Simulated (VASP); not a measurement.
**Ti: single point with LDA**

The system is Ti.

```
Ti
1.0
     0.00000    2.00066    2.00066
     2.00066    0.00000    2.00066
     2.00066    2.00066    0.00000
Ti
1
Direct
  0.00000 0.00000 0.00000
```

This isn't the form of Ti at room conditions, which is hcp.

```yaml
Program: VASP 6.6.1
Task: single point
Functional: LDA
Potentials_or_basis: VASP PAW LDA potentials, release 64 (Ti_sv)
Cutoff: 500 eV
k_mesh: 18 × 18 × 18
Occupations: gaussian, width 0.1 eV
Spin: no spin polarisation
Dipole_correction: no
Further_INCAR_settings: ALGO = Normal; EDIFF = 1e-06; NBANDS = 12
```

```json
{"Pressure": "-0.2 GPa", "Band gap on the k mesh": "zero (bands 6 and 7 overlap by 1.39 eV)"}
```

Levels at points of the mesh, in eV from the Fermi level:
```csv
k point,band 2,band 3,band 4,band 5,band 6,band 7,band 8,band 9,band 10,band 11
"(0.00, 0.00, 0.00)",-32.02,-32.02,-32.02,-6.20,0.89,0.89,0.89,2.68,2.68,15.79
"(0.50, 0.00, 0.00)",-32.91,-32.13,-32.13,-2.78,0.74,0.74,0.96,3.91,3.91,9.06
"(0.50, 0.50, 0.00)",-32.85,-32.33,-32.33,-2.88,-1.97,3.31,3.88,4.24,4.24,11.56
```

It took 20 s on 1 thread of Intel(R) Xeon(R) Processor (Emerald Rapids), on a shared host, peak memory 0.15 GiB.
